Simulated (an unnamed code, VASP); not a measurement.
One calculation of In3Sb2As, two programs

```
In Sb As
1.0
     5.73649    0.00000    0.00000
     0.00000    8.94170    0.00000
     0.00000    0.00000    3.13067
In Sb As
3 2 1
Direct
  0.00000 0.83333 0.00000
  0.00000 0.50000 0.00000
  0.00000 0.16667 0.00000
  0.50000 0.83333 0.25000
  0.50000 0.16667 0.25000
  0.50000 0.50000 0.25000
```

Alike in both runs: task single point; functional PBE; k mesh 4 × 2 × 6; occupations gaussian, width 0.1 eV; no spin polarisation.

|  | VASP | unnamed code |
| --- | --- | --- |
| version | VASP 6.6.1 | unnamed code |
| potentials or method | VASP PAW PBE potentials, release 64 (In_d, Sb, As) | scalar-relativistic, plane waves, PAW |
| plane-wave cutoff (eV) | 520 | 420 |
| valence electrons in the cell | 54 | 84 |

The unnamed code gave:

* gap on the k mesh at the Fermi level (eV): none
* pressure (GPa): 1.9
* traceless stress, the component that is largest in VASP (GPa): 2.94
* rms of the force components (eV/Å): 0.229

Question: Which values does VASP return?

Answer: gap on the k mesh at the Fermi level (eV): none; pressure (GPa): 1.9; traceless stress, the component that is largest in VASP (GPa): 2.93; rms of the force components (eV/Å): 0.232.

Atom by atom the forces differ by 0.003 eV/Å (rms over components). A gap of «none» marks a metal or a gap that the smearing closes. VASP's potentials hold 54 valence electrons a cell and the unnamed code's 84, so a difference there can come from the potentials and not from the codes.

Spin-orbit coupling is off throughout.

Time and hardware:

|  | VASP | unnamed code |
| --- | --- | --- |
| wall time | not given | 23 s |
| run on | 1 core | 1 thread |
| processor | Intel Xeon 6975P-C (Granite Rapids) | Arm Neoverse V1 |
| launch command | `mpirun -np 1 vasp_std > vasp.out` | `dft run input.yaml --threads 1 --pin off --max-ram 2560MiB --backend cpu --events-out ev --progress --plain --runs-dir out` |

Each time is that of a single run on a host shared with other jobs, which can slow it. A run may also have computed things that aren't shown. The unnamed code was a development build.
